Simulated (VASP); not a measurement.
Mg3Sb2:

```
Mg Sb
1.0
     4.58200    0.00000    0.00000
    -2.29100    3.96813    0.00000
     0.00000    0.00000    7.24400
Mg Sb
3 2
Cartesian
  0.0000 2.6454 4.5637
  2.2910 1.3227 2.6803
  0.0000 0.0000 0.0000
  0.0000 2.6454 1.7023
  2.2910 1.3227 5.5417
```

```yaml
Program: VASP 6.6.1
Task: relaxation of cell and atoms
Functional: PBEsol
Potentials_or_basis: VASP PAW PBE potentials, release 64 (Mg, Sb)
Cutoff: 600 eV
k_mesh: 12 × 12 × 6
Occupations: gaussian, width 0.01 eV
Spin: no spin polarisation
```

At the start: pressure -0.4 GPa; volume 26.34 Å³/atom.

Task: Where does the relaxation end?

Result: Over 10 steps the energy falls by 8.7 meV/atom and the volume is 25.83 Å³/atom (-2.0 %); space group P-3m1 (No. 164, to 0.1 Å) before and after.

The path:
| step | energy change (eV) | largest force (eV/Å) | pressure (GPa) | volume (Å³) |
| --- | --- | --- | --- | --- |
| 1 | 0.0000 | 0.4754 | -0.37 | 131.71 |
| 2 | -0.0233 | 0.3304 | -0.14 | 130.55 |
| 3 | -0.0359 | 0.1172 | 0.30 | 128.75 |
| 4 | -0.0423 | 0.0302 | -0.09 | 129.47 |
| 5 | -0.0427 | 0.0260 | -0.22 | 129.72 |
| 6 | -0.0437 | 0.0072 | 0.06 | 128.92 |
| 7 | -0.0437 | 0.0094 | 0.03 | 129.01 |
| 8 | -0.0437 | 0.0097 | 0.02 | 129.02 |
| 9 | -0.0437 | 0.0052 | -0.01 | 129.10 |
| 10 | -0.0437 | 0.0043 | -0.02 | 129.13 |

Final structure:
```xyz
5
Lattice="4.5548 0.0000 0.0000 -2.2774 3.9445 0.0000 0.0000 0.0000 7.1871" Properties=species:S:1:pos:R:3 pbc="T T T"
Mg    0.0000    2.6297    4.5458
Mg    2.2774    1.3148    2.6413
Mg    0.0000    0.0000    0.0000
Sb    0.0000    2.6297    1.6082
Sb    2.2774    1.3148    5.5788
```

Caveat: the PAW data sets were made with another functional, which shifts forces and pressure a little.

Run time: the PBEsol cell relaxation behind this (5 atoms in its input) took 21 min of wall time on one MPI rank of virtual AMD Turin. Command: `mpirun -np 1 vasp_std > vasp.out`. The host was shared, so the time is rough.
